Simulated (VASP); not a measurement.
Set up this calculation in VASP 6.6.1, as the native input.

| Quantity | Value |
| --- | --- |
| Task | single point |
| Functional | PBEsol |
| Potentials or basis | VASP PAW PBE potentials, release 64 (Pb_d, Zn) |
| Cutoff | 400 eV |
| k mesh | 10 × 10 × 10 |
| Occupations | fermi-dirac, width 0.1 eV |
| Spin | no spin polarisation |
| Dipole correction | no |
| k mesh for the DOS | 15 × 15 × 15 |
| Occupations for the DOS | tetrahedron |
| Further INCAR settings | ALGO = Normal; EDIFF = 1e-06; NBANDS = 20 |

ZnPb:

```
Pb Zn
1.0
     0.00000    2.87228    2.87228
     2.87228    0.00000    2.87228
     2.87228    2.87228    0.00000
Pb Zn
1 1
Direct
  0.00000 0.00000 0.00000
  0.50000 0.50000 0.50000
```

These files were run (other wordings do the same):

POSCAR

```
ZnPb
1.0
    0.0000000000      2.8722820000      2.8722820000
    2.8722820000      0.0000000000      2.8722820000
    2.8722820000      2.8722820000      0.0000000000
Pb Zn
1 1
Direct
    0.0000000000      0.0000000000      0.0000000000
    0.5000000000      0.5000000000      0.5000000000
```

INCAR.step1

```
SYSTEM = ZnPb
PREC     = Accurate       ! precision mode
ENCUT    = 400            ! plane-wave cutoff, eV
EDIFF    = 1E-6           ! SCF threshold, eV
ISMEAR   = -1             ! smearing method
SIGMA    = 0.1            ! smearing width, eV
LREAL    = .False.        ! projectors in reciprocal space
LASPH    = .True.         ! aspherical terms in the spheres
NELM     = 120            ! most SCF steps
ALGO     = Normal         ! electronic algorithm
ISIF     = 2              ! what is computed and relaxed
LWAVE    = .False.        ! write WAVECAR
LCHARG   = .True.         ! write CHGCAR
GGA      = PS             ! functional
NBANDS   = 20             ! bands
GGA_COMPAT= .False.      
NEDOS    = 2001           ! points of the DOS
LORBIT   = 11             ! projections on sites
```

KPOINTS.step1

```
regular mesh
0
Gamma
  10 10 10
  0 0 0
```

INCAR.step2

```
SYSTEM = ZnPb
PREC     = Accurate       ! precision mode
ENCUT    = 400            ! plane-wave cutoff, eV
EDIFF    = 1E-6           ! SCF threshold, eV
ISMEAR   = -5             ! smearing method
SIGMA    = 0.1            ! smearing width, eV
LREAL    = .False.        ! projectors in reciprocal space
LASPH    = .True.         ! aspherical terms in the spheres
NELM     = 120            ! most SCF steps
ALGO     = Normal         ! electronic algorithm
ISIF     = 2              ! what is computed and relaxed
LWAVE    = .False.        ! write WAVECAR
LCHARG   = .False.        ! write CHGCAR
GGA      = PS             ! functional
LORBIT   = 11             ! projections on sites
NBANDS   = 20             ! bands
NEDOS    = 2001           ! points of the DOS
ICHARG   = 11             ! starting density
GGA_COMPAT= .False.
```

KPOINTS.step2

```
regular mesh
0
Gamma
  15 15 15
  0 0 0
```

Potentials or basis: VASP PAW PBE potentials, release 64 (Pb_d, Zn).

Command:

```bash
$ cat potpaw_PBE.64/Pb_d/POTCAR potpaw_PBE.64/Zn/POTCAR > POTCAR
$ cp INCAR.step1 INCAR
$ cp KPOINTS.step1 KPOINTS
$ mpirun -np 1 vasp_std > vasp.out
$ cp INCAR.step2 INCAR
$ cp KPOINTS.step2 KPOINTS
$ mpirun -np 1 vasp_std > vasp.out
```

Results of the run:

| Property | Result |
| --- | --- |
| Valence electrons inside the program's atomic spheres | Pb 12.01; Zn 10.73 |

Wall time 63 s on 1 thread of Intel(R) Xeon(R) Processor (Emerald Rapids) (shared host), peak memory 0.2 GiB.
